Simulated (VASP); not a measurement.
Wanted: the native input for a VASP 6.6.1 run.

```
Task                   : single point
Functional             : PBEsol
Potentials or basis    : VASP PAW PBE potentials, release 64 (Au, Cu)
Cutoff                 : 520 eV
k mesh                 : 8 × 12 × 12
Occupations            : gaussian, width 0.1 eV
Spin                   : no spin polarisation
Dipole correction      : no
Further INCAR settings : ALGO = Fast; EDIFF = 1e-07; NBANDS = 42
```

The structure of CuAu5 lies in POSCAR:

```
CuAu5
1.0
    0.0000000000      0.0000000000     -4.6721873274
   -4.2476397282     -2.4523759405      0.0000000000
    0.0000000000      4.9047518810      0.0000000000
Au Cu
5 1
Direct
    0.7500000000      0.6666666667      0.6731941211
    0.7500000000      0.9934725456      0.3268058789
    0.7500000000      0.3398607878      0.0000000000
    0.2500000000      0.3333333333      0.3333333333
    0.2500000000      1.0000000000      0.6666666667
    0.2500000000      0.6666666667      1.0000000000
```

These files were run (other wordings do the same):

INCAR

```
PREC = Accurate
ENCUT = 520
EDIFF = 1E-7
ISMEAR = 0
SIGMA = 0.1
LREAL = False
LASPH = True
NELM = 60
ALGO = Fast
ISIF = 2
LWAVE = False
LCHARG = True
GGA = PS
LELF = True
LVHAR = True
NBANDS = 42
```

KPOINTS

```
regular mesh
0
Gamma
  8 12 12
```

Potentials or basis: VASP PAW PBE potentials, release 64 (Au, Cu).

Launch:

```console
$ cat potpaw_PBE.64/Au/POTCAR potpaw_PBE.64/Cu/POTCAR > POTCAR
$ mpirun -np 1 vasp_std > vasp.out
```

It gave:

- Pressure: -0.2 GPa
- Largest force: 0.004 eV/Å
- Band gap on the k mesh: zero (bands 33 and 34 overlap by 5.57 eV)

Caveat: the PAW data sets were made with another functional, which shifts forces and pressure a little; spin-orbit coupling is left out, which moves the levels of the heavy elements.

Run time: 7.3 min on 1 thread of Intel(R) Xeon(R) Platinum 8124M CPU @ 3.00GHz (Skylake/Cascade Lake), with other jobs on the host, peak memory 0.43 GiB.
